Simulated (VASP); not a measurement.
# Ge (I4_1/amd) in VASP: further runs

Runs on Ge. Level: PBE. Tasks: electric field gradients.

Everything below comes from runs of VASP 6.6.1. Logs are shortened: lines on timing, memory, paths and dates and some standing lists are left out, and cuts for length are marked.

## (1) The cell of the first run

Symmetry: I4_1/amd, No. 141, tetragonal system. The conventional cell has a = 4.000 Å, b = 4.000 Å, c = 5.488 Å, α = 90.00°, β = 90.00°, γ = 90.00°. Within 3.2 Å of Ge (site symmetry -4m2) lie 4 Ge at 2.43 Å.

## (2) Electric field gradients, PBE (zz strain of -3 %)

INCAR reads:

```
SYSTEM = Ge
ALGO = Normal ; EDIFF = 1E-8
ENCUT = 410 ; GGA = PE
GGA_COMPAT = .FALSE. ; ISIF = 2
ISMEAR = -1 ; LASPH = .TRUE.
LCHARG = .FALSE. ; LEFG = .TRUE.
LREAL = .FALSE. ; LWAVE = .FALSE.
NBANDS = 21 ; NELM = 120
PREC = Accurate ; SIGMA = 0.05
```

KPOINTS reads:

```
k-points
0
G
  10 10 10
  0 0 0
```

POSCAR reads:

```
Ge
1.0
    0.0000000000      2.8287700000      2.7439069000
    2.8287700000      0.0000000000      2.7439069000
    2.8287700000      2.8287700000      0.0000000000
Ge
2
Direct
    0.5000000000      0.5000000000      0.5000000000
    0.7500000000      0.7500000000      0.7500000000
```

Potentials or basis: VASP PAW PBE potentials, release 64 (Ge_d).

Started as:

```sh
$ cat potpaw_PBE.64/Ge_d/POTCAR > POTCAR
$ mpirun -np 1 vasp_std > vasp.out
```

OUTCAR:

```text
SYSTEM = Ge
   EDIFF = 1E-8
   ENCUT = 410
   GGA = PE
   ISIF = 2
   ISMEAR = -1
   LASPH = .TRUE.
   LREAL = .FALSE.
   NELM = 120
   PREC = Accurate

 ion  position               nearest neighbor table
   1  0.500  0.500  0.500-   2 2.43   2 2.43   2 2.43   2 2.43
   2  0.750  0.750  0.750-   1 2.43   1 2.43   1 2.43   1 2.43

  LATTYP: Found a body centered tetragonal cell.
 ALAT       =     4.0004848988
 C/A-ratio  =     1.3717871555

  Lattice vectors:

 A1 = (   0.0000000000,  -2.8287700000,  -2.7439069000)
 A2 = (   0.0000000000,   2.8287700000,  -2.7439069000)
 A3 = (   2.8287700000,   0.0000000000,   2.7439069000)

Analysis of symmetry for initial positions (statically):
=====================================================================
 Subroutine PRICEL returns:
 Original cell was already a primitive cell.

 Routine SETGRP: Setting up the symmetry group for a
 body centered tetragonal supercell.

 Subroutine GETGRP returns: Found 16 space group operations
 (whereof  8 operations were pure point group operations)
 out of a pool of 16 trial point group operations.

The static configuration has the point symmetry D_2d.
 The point group associated with its full space group is D_4h.

Analysis of symmetry for dynamics (positions and initial velocities):
=====================================================================
 Subroutine PRICEL returns:
 Original cell was already a primitive cell.

 Routine SETGRP: Setting up the symmetry group for a
 body centered tetragonal supercell.

 Subroutine GETGRP returns: Found 16 space group operations
 (whereof  8 operations were pure point group operations)
 out of a pool of 16 trial point group operations.

The dynamic configuration has the point symmetry D_2d.
 The point group associated with its full space group is D_4h.

 Subroutine INISYM returns: Found 16 space group operations
 (whereof  8 operations are pure point group operations),
 and found     1 'primitive' translations

----------------------------------------------------------------------------------------

                                     Primitive cell

  volume of cell :      43.9132

  direct lattice vectors                    reciprocal lattice vectors
     0.000000000  2.828770000  2.743906900    -0.176755268  0.176755268  0.182221926
     2.828770000  0.000000000  2.743906900     0.176755268 -0.176755268  0.182221926
     2.828770000  2.828770000  0.000000000     0.176755268  0.176755268 -0.182221926

  length of vectors
     3.940934507  3.940934507  4.000484899     0.309337486  0.309337486  0.309337486

  position of ions in fractional coordinates (direct lattice)
     0.500000000  0.500000000  0.500000000
     0.750000000  0.750000000  0.750000000

  ion indices of the primitive-cell ions
   primitive index   ion index
                 1           1
                 2           2

----------------------------------------------------------------------------------------

 KPOINTS: k-points

Automatic generation of k-mesh.
 Grid dimensions read from file:
 generate k-points for:   10   10   10

 Generating k-lattice:

  Cartesian coordinates                     Fractional coordinates (reciprocal lattice)
    -0.017675527  0.017675527  0.018222193     0.100000000  0.000000000  0.000000000
     0.017675527 -0.017675527  0.018222193     0.000000000  0.100000000  0.000000000
     0.017675527  0.017675527 -0.018222193    -0.000000000 -0.000000000  0.100000000

  Length of vectors
     0.030933749  0.030933749  0.030933749

  Shift w.r.t. Gamma in fractional coordinates (k-lattice)
     0.000000000  0.000000000  0.000000000

 Subroutine IBZKPT returns following result:
 ===========================================

 Found    102 irreducible k-points:

 Following reciprocal coordinates:
            Coordinates               Weight
  0.000000  0.000000  0.000000      1.000000
  0.100000  0.000000  0.000000      8.000000
  0.200000  0.000000  0.000000      8.000000
  0.300000  0.000000  0.000000      8.000000
  0.400000  0.000000  0.000000      8.000000
  0.500000 -0.000000  0.000000      4.000000
[... 16 lines left out ...]
  0.300000  0.300000  0.000000      2.000000
  0.400000  0.300000  0.000000      8.000000
 [... further k-points ...]
   k-points           NKPTS =    102   k-points in BZ     NKDIM =    102   number of bands    NBANDS=     21
   number of dos      NEDOS =    301   number of ions     NIONS =      2
   total plane-waves  NPLWV =  21952
   dimension x,y,z NGX =    28 NGY =   28 NGZ =   28
   dimension x,y,z NGXF=    56 NGYF=   56 NGZF=   56
   ions per type =               2
   NGX,Y,Z   is equivalent  to a cutoff of  11.81, 11.81, 11.64 a.u.
   NGXF,Y,Z  is equivalent  to a cutoff of  23.62, 23.62, 23.27 a.u.
 SYSTEM =  Ge
   PREC   = accura    normal or accurate (medium, high low for compatibility)
   ISTART =      0    job   : 0-new  1-cont  2-samecut
   ICHARG =      2    charge: 1-file 2-atom 10-const
   ISPIN  =      1    spin polarized calculation?
   LNONCOLLINEAR =      F non collinear calculations
   LSORBIT =      F    spin-orbit coupling
   LASPH  =      T    aspherical Exc in radial PAW
   ENCUT  =  410.0 eV  30.13 Ry    5.49 a.u.   6.51  6.51  6.60*2*pi/ulx,y,z
   NELM   =    120;   NELMIN=  2; NELMDL= -5     # of ELM steps
   EDIFF  = 0.1E-07   stopping-criterion for ELM
   LREAL  =      F    real-space projection
   EDIFFG = 0.1E-06   stopping-criterion for IOM
   NSW    =      0    number of steps for IOM
   IBRION =     -1    ionic relax: 0-MD 1-quasi-New 2-CG
   NFREE  =      0    steps in history (QN), initial steepest desc. (CG)
   ISIF   =      2    stress and relaxation
   ISYM   =      2    0-nonsym 1-usesym 2-fastsym
   POTIM  = 0.5000    time-step for ionic-motion
   TEBEG  =    0.0;   TEEND  =   0.0 temperature during run
   PSTRESS=    0.0 pullay stress
   NELECT =      28.0000    total number of electrons
   NUPDOWN=      -1.0000    fix difference up-down
   EMIN   =  10.00;   EMAX   =-10.00  energy-range for DOS
   EFERMI =   0.00;   METHOD = LEGACY
   ISMEAR =    -1;   SIGMA  =   0.05  broadening in eV -4-tet -1-fermi 0-gaus
   EFERMI_NEDOS =   21; number of points for ismear=-14 and -15
   IALGO  =     38    algorithm
   IMIX   =      4    mixing-type and parameters
     AMIX     =   0.40;   BMIX     =  1.00
     AMIX_MAG =   1.60;   BMIX_MAG =  1.00
  volume/ion in A,a.u.               =      21.96       148.17
  Fermi-wavevector in a.u.,A,eV,Ry     =   1.409059  2.662736 27.013664  1.985448
  Thomas-Fermi vector in A             =   2.531154
   LORBIT       =      0    0 simple, 1 ext, 2 COOP (PROOUT), +10 PAW based schemes
   GGA     = PE    functional components
   LHFCALC =     F    Hartree Fock is set to
   AEXX    =    0.0000 exact exchange contribution
   IVDW    =     0    specifies the selected vdW correction
   LEPSILON=     F    determine dielectric tensor
   LRPA    =     F    only Hartree local field effects (RPA)
 non-spin polarized calculation
  energy-cutoff  :      410.00
  volume of cell :       43.91
 maximum number of plane-waves:       850
 NGX is ok and might be reduce to    28

 number of electron      28.0000032 magnetization

 Free energy of the ion-electron system (eV)
  ---------------------------------------------------
  ext. energy  EPLUGINS =         0.00000000
  ---------------------------------------------------
  free energy    TOTEN  =        -8.95956018 eV

  energy without entropy =       -8.95922219  energy(sigma->0) =       -8.95939118

 E-fermi :   5.4419     XC(G=0): -10.0720

 val. band max:        5.2176774197   @ k =   0.0000   0.0000   0.0000
 cond. band min:       5.4508392385   @ k =   0.0000   0.0000   0.0000
 fundamental gap:      0.2331618188
 Fermi energy:         5.4419029135

 k-point     1 :       0.0000    0.0000    0.0000
  band No.  band energies     occupation
      1     -19.5673      2.00000
      2     -19.5590      2.00000
      3     -19.5590      2.00000
      4     -19.5253      2.00000
      5     -19.5212      2.00000
      6     -19.3012      2.00000
[... 13 lines left out ...]
     20      14.5531      0.00000
     21      15.1350      0.00000
[... 529 lines left out ...]
 k-point    24 :       0.4000    0.3000    0.0000
  band No.  band energies     occupation
      1     -19.5937      2.00000
      2     -19.5859      2.00000
      3     -19.5401      2.00000
      4     -19.4542      2.00000
      5     -19.4262      2.00000
      6     -19.4145      2.00000
[... 13 lines left out ...]
     20      17.0839      0.00000
     21      17.3885      0.00000

 [... further k-points ...]

------------------------ aborting loop because EDIFF is reached ----------------------------------------

  FORCE on cell =-STRESS in cart. coord.  units (eV):
  Direction    XX          YY          ZZ          XY          YZ          ZX
  --------------------------------------------------------------------------------------
  -------------------------------------------------------------------------------------
  Total        1.3677826      1.3677826      1.9319598      0.0000000      0.0000000      0.0000000
  in kB       49.9037292     49.9037292     70.4878124      0.0000000      0.0000000      0.0000000
  external PRESSURE =      56.7650902 kB  Pullay stress =       0.0000000 kB

 VOLUME and BASIS-vectors are now :
 -----------------------------------------------------------------------------
  energy-cutoff  :      410.00
  volume of cell :       43.91
      direct lattice vectors                 reciprocal lattice vectors
     0.000000000  2.828770000  2.743906900    -0.176755268  0.176755268  0.182221926
     2.828770000  0.000000000  2.743906900     0.176755268 -0.176755268  0.182221926
     2.828770000  2.828770000  0.000000000     0.176755268  0.176755268 -0.182221926

 POSITION                                       TOTAL-FORCE (eV/Angst)
 -----------------------------------------------------------------------------------
      2.82877      2.82877      2.74391         0.000000      0.000000     -0.000000
      4.24315      4.24315      4.11586        -0.000000     -0.000000      0.000000
 -----------------------------------------------------------------------------------
    total drift:                                0.000000      0.000000      0.000000

  FREE ENERGIE OF THE ION-ELECTRON SYSTEM (eV)
  ---------------------------------------------------
  free  energy   TOTEN  =        -8.9595601839 eV

  energy  without entropy=       -8.9592221860  energy(sigma->0) =       -8.95939118

 Electric field gradients (V/A^2)
---------------------------------------------------------------------
 ion       V_xx      V_yy      V_zz      V_xy      V_xz      V_yz
---------------------------------------------------------------------
   1      -0.507    -0.507     1.014    -0.002    -0.002    -0.002
   2      -0.507    -0.507     1.014    -0.002    -0.002    -0.002
---------------------------------------------------------------------

 Electric field gradients after diagonalization (V/A^2)
 (convention: |V_zz| > |V_xx| > |V_yy|)
----------------------------------------------------------------------
 ion       V_xx      V_yy      V_zz     asymmetry (V_yy - V_xx)/ V_zz
----------------------------------------------------------------------
   1      -0.508    -0.505     1.014       0.003
   2      -0.508    -0.505     1.014       0.003
----------------------------------------------------------------------

           NMR quadrupolar parameters

 Cq : quadrupolar parameter    Cq=e*Q*V_zz/h
 eta: asymmetry parameters     (V_yy - V_xx)/ V_zz
 Q  : nuclear electric quadrupole moment in mb (millibarn)
----------------------------------------------------------------------
 ion       Cq(MHz)       eta       Q (mb)
----------------------------------------------------------------------
   1       0.002       0.003       1.000
   2       0.002       0.003       1.000
----------------------------------------------------------------------
```

It took 77 s on 1 thread of Intel Xeon 8259CL, shared host; peak memory 0.19 GiB.

Results:

| Quantity | Value |
| --- | --- |
| Free energy | -8.9596 eV |
| Pressure | 5.7 GPa |
| Band gap on the k mesh | 0.11 eV (least direct gap 0.15 eV) |
| Largest electric field gradient by atom | Ge +1.0 V/Å² |

Stress tensor (GPa, compression positive):
```
4.99 0.00 0.00
0.00 4.99 0.00
0.00 0.00 7.05
```

Electric field gradients, principal values (V/Å²):
| atom | least | middle | greatest (by size) |
| --- | --- | --- | --- |
| 1 Ge | -0.505 | -0.508 | 1.014 |
| 2 Ge | -0.505 | -0.508 | 1.014 |

Caveat: the cell differs from its parent crystal (zz strain of -3 %); the cell stands under pressure; without QUAD_EFG the Cq values of the log hold for a quadrupole moment of 1 mb, not for the nuclei. A k mesh can miss the band edges.

## (3) Electric field gradients, PBE (zz strain of -3 %)

INCAR reads:

```
PREC     = Accurate       # precision mode
ENCUT    = 410            # plane-wave cutoff, eV
EDIFF    = 1E-8           # SCF threshold, eV
ISMEAR   = -1             # smearing method
SIGMA    = 0.05           # smearing width, eV
LREAL    = F              # projectors in reciprocal space
LASPH    = T              # aspherical terms in the spheres
NELM     = 120            # most SCF steps
ALGO     = Normal         # electronic algorithm
ISIF     = 2              # what is computed and relaxed
LWAVE    = F              # write WAVECAR
LCHARG   = F              # write CHGCAR
GGA      = PE             # functional
LEFG     = T            
NBANDS   = 21             # bands
GGA_COMPAT= F
```

KPOINTS reads:

```
regular mesh
0
Gamma
  10 10 10
```

POSCAR is that of step 2.

Potentials or basis: VASP PAW PBE potentials, release 64 (Ge_d).

Started as:

```sh
$ cat potpaw_PBE.64/Ge_d/POTCAR > POTCAR
$ mpirun -np 1 vasp_std > vasp.out
```

OUTCAR:

```text
PREC = Accurate
   ENCUT = 410
   EDIFF = 1E-8
   ISMEAR = -1
   LREAL = F
   LASPH = T
   NELM = 120
   ISIF = 2
   GGA = PE

 ion  position               nearest neighbor table
   1  0.500  0.500  0.500-   2 2.43   2 2.43   2 2.43   2 2.43
   2  0.750  0.750  0.750-   1 2.43   1 2.43   1 2.43   1 2.43

  LATTYP: Found a body centered tetragonal cell.
 ALAT       =     4.0004848988
 C/A-ratio  =     1.3717871555

  Lattice vectors:

 A1 = (   0.0000000000,  -2.8287700000,  -2.7439069000)
 A2 = (   0.0000000000,   2.8287700000,  -2.7439069000)
 A3 = (   2.8287700000,   0.0000000000,   2.7439069000)

Analysis of symmetry for initial positions (statically):
=====================================================================
 Subroutine PRICEL returns:
 Original cell was already a primitive cell.

 Routine SETGRP: Setting up the symmetry group for a
 body centered tetragonal supercell.

[... 766 lines left out ...]
  volume of cell :       43.91
      direct lattice vectors                 reciprocal lattice vectors
     0.000000000  2.828770000  2.743906900    -0.176755268  0.176755268  0.182221926
     2.828770000  0.000000000  2.743906900     0.176755268 -0.176755268  0.182221926
     2.828770000  2.828770000  0.000000000     0.176755268  0.176755268 -0.182221926

 POSITION                                       TOTAL-FORCE (eV/Angst)
 -----------------------------------------------------------------------------------
      2.82877      2.82877      2.74391         0.000000      0.000000     -0.000000
      4.24315      4.24315      4.11586        -0.000000     -0.000000      0.000000
 -----------------------------------------------------------------------------------
    total drift:                                0.000000      0.000000      0.000000

  FREE ENERGIE OF THE ION-ELECTRON SYSTEM (eV)
  ---------------------------------------------------
  free  energy   TOTEN  =        -8.9595601839 eV

  energy  without entropy=       -8.9592221860  energy(sigma->0) =       -8.95939118

 Electric field gradients (V/A^2)
---------------------------------------------------------------------
 ion       V_xx      V_yy      V_zz      V_xy      V_xz      V_yz
---------------------------------------------------------------------
   1      -0.507    -0.507     1.014    -0.002    -0.002    -0.002
   2      -0.507    -0.507     1.014    -0.002    -0.002    -0.002
---------------------------------------------------------------------

 Electric field gradients after diagonalization (V/A^2)
 (convention: |V_zz| > |V_xx| > |V_yy|)
----------------------------------------------------------------------
 ion       V_xx      V_yy      V_zz     asymmetry (V_yy - V_xx)/ V_zz
----------------------------------------------------------------------
   1      -0.508    -0.505     1.014       0.003
   2      -0.508    -0.505     1.014       0.003
----------------------------------------------------------------------

           NMR quadrupolar parameters

 Cq : quadrupolar parameter    Cq=e*Q*V_zz/h
 eta: asymmetry parameters     (V_yy - V_xx)/ V_zz
 Q  : nuclear electric quadrupole moment in mb (millibarn)
----------------------------------------------------------------------
 ion       Cq(MHz)       eta       Q (mb)
----------------------------------------------------------------------
   1       0.002       0.003       1.000
   2       0.002       0.003       1.000
----------------------------------------------------------------------
```

stdout:

```text
POSCAR found type information on POSCAR Ge
 POSCAR found :  1 types and       2 ions
 scaLAPACK will be used
 LDA part: xc-table for (Slater+PW92), standard interpolation
 POSCAR, INCAR and KPOINTS ok, starting setup
 FFT: planning ... GRIDC
 FFT: planning ... GRID_SOFT
 FFT: planning ... GRID
 WAVECAR not read
 entering main loop
ion   1

ion   2
```

Wall time 70 s (1 thread of Intel Xeon 8259CL, shared host); peak memory 0.19 GiB.

What came out:

| Item | Value |
| --- | --- |
| Free energy | -8.9596 eV |
| Pressure | 5.7 GPa |
| Band gap on the k mesh | 0.11 eV (least direct gap 0.15 eV) |
| Largest electric field gradient by atom | Ge +1.0 V/Å² |

Electric field gradients, principal values (V/Å²):
```
atom   least  middle  greatest (by size)
1 Ge  -0.505  -0.508               1.014
2 Ge  -0.505  -0.508               1.014
```

Caveat: the cell differs from its parent crystal (zz strain of -3 %); the cell stands under pressure; without QUAD_EFG the Cq values of the log hold for a quadrupole moment of 1 mb, not for the nuclei.

(Continued in part 2 of 2.)

The gap in the log of VASP goes by the Fermi energy; the results here count the filled bands.